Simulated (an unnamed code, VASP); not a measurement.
Two plane-wave programs on YN

```
Y N
1.0
     0.00000    2.64799    2.64799
     2.64799    0.00000    2.64799
     2.64799    2.64799    0.00000
Y N
1 1
Direct
  0.00000 0.00000 0.00000
  0.75000 0.75000 0.75000
```

Alike in both runs: task single point; functional PBE; k mesh 2 × 2 × 2; no spin polarisation; Hubbard terms Y d U = 6.0 eV, J = 0.32 eV.

|  | VASP | unnamed code |
| --- | --- | --- |
| version | VASP 6.6.1 | unnamed code |
| potentials or method | VASP PAW PBE potentials, release 64 (Y_sv, N_h), cutoff 1330 eV | scalar-relativistic, plane waves, PAW |
| occupations | gaussian, width 0.01 eV | fixed |
| valence electrons in the cell | 16 | 16 |

The unnamed code gave:

* gap on the k mesh at the Fermi level (eV): 1.41
* least direct gap on the mesh (eV): 2.49
* pressure (GPa): 7.3

Problem. What did VASP give for the same quantities?

Solution. gap on the k mesh at the Fermi level (eV): 1.46; least direct gap on the mesh (eV): 2.24; pressure (GPa): 14.1.

The programs project onto different local orbitals, so the same U acts differently, and such runs can settle in different states.

The k mesh is coarse, so the values compare programs but aren't converged.

Time and hardware:

- unnamed code: 2.3 s of wall time on 1 thread (processor not recorded), started by `dft run input.yaml --threads 1 --pin off --max-ram 1331MiB --backend cpu --events-out ev --progress --plain --runs-dir out`.

Each time is that of a single run on a host shared with other jobs, which can slow it. A run may also have computed things that aren't shown. The unnamed code was a development build.
